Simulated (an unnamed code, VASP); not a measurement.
**One calculation of Rh, two programs**

The input POSCAR:

```
Rh
1.0
    0.0000000000      1.9015500000      1.9110577500
    1.9015500000      0.0000000000      1.9110577500
    1.9015500000      1.9015500000      0.0000000000
Rh
1
Direct
    0.0000000000      0.0000000000      0.0000000000
```

Contents of INCAR.step1:

```
SYSTEM = Rh
PREC = Accurate ; ENCUT = 520
ISMEAR = 0 ; SIGMA = 0.15
LREAL = .FALSE. ; LASPH = .TRUE.
NELM = 60 ; NBANDS = 14
GGA = PE ; ALGO = Normal
EDIFF = 1E-4 ; LWAVE = .TRUE.
LCHARG = .FALSE.
```

INCAR.step2

```
SYSTEM = Rh
PREC = Accurate ; ENCUT = 520
EDIFF = 1E-6 ; ISMEAR = 0
SIGMA = 0.15 ; LREAL = .FALSE.
LASPH = .TRUE. ; NELM = 60
ALGO = Normal ; ISIF = 2
LWAVE = .FALSE. ; LCHARG = .FALSE.
METAGGA = R2SCAN ; LMIXTAU = .TRUE.
NBANDS = 14 ; ISTART = 1
```

Contents of KPOINTS:

```
Automatic mesh
0
G
  22 22 22
  0 0 0
```

Input for the unnamed code:

```yaml
crystal:
  lattice:
    - [0.0, 1.90155, 1.91105775]
    - [1.90155, 0.0, 1.91105775]
    - [1.90155, 1.90155, 0.0]
  atoms:
    - { symbol: Rh, position: [0.0, 0.0, 0.0] }
basis:
  ecutwfc: 500
kpoints:
  mp_grid: { grid: [22, 22, 22] }
hamiltonian:
  xc: r2scan
scf:
  occupations: { method: gaussian, width: 0.15 }
output:
  forces: true
  stress: true
  eigenvalues: true
```

Change from the starting cell: strain +0.0050 x Voigt [0, 0, 1, 0, 0, 0], atoms carried along.

Alike in both runs: task single point; functional r2SCAN; k mesh 22 × 22 × 22; occupations gaussian, width 0.15 eV; no spin polarisation.

```csv
,VASP,unnamed code
version,VASP 6.6.1,unnamed code
potentials or method,"VASP PAW PBE potentials, release 64 (Rh_pv)","scalar-relativistic, plane waves, PAW"
plane-wave cutoff (eV),520,500
valence electrons in the cell,15,17
```

VASP gave:

```
gap on the k mesh at the Fermi level (eV)                     : none
pressure (GPa)                                                : -0.8
traceless stress, the component that is largest in VASP (GPa) : -0.81
```

Problem. Estimate the unnamed code's values.

Solution. gap on the k mesh at the Fermi level (eV): none; pressure (GPa): -2.0; traceless stress, the component that is largest in VASP (GPa): -0.80.

VASP's potentials were made for PBE, not for r2SCAN. A gap of «none» marks a metal or a gap that the smearing closes. VASP's potentials hold 15 valence electrons a cell and the unnamed code's 17, so a difference there can come from the potentials and not from the codes.

Cost of the runs:

- unnamed code: 14 s of wall time on 1 thread of an Intel Xeon at 2.7 GHz, started by `dft run input.yaml --threads 1 --pin off --max-ram 2560MiB --backend cpu --events-out ev --progress --plain --runs-dir out`.

Each run was timed once on a host shared with other jobs, which can slow it. A time includes anything else that the run computed. The unnamed code was a development build.
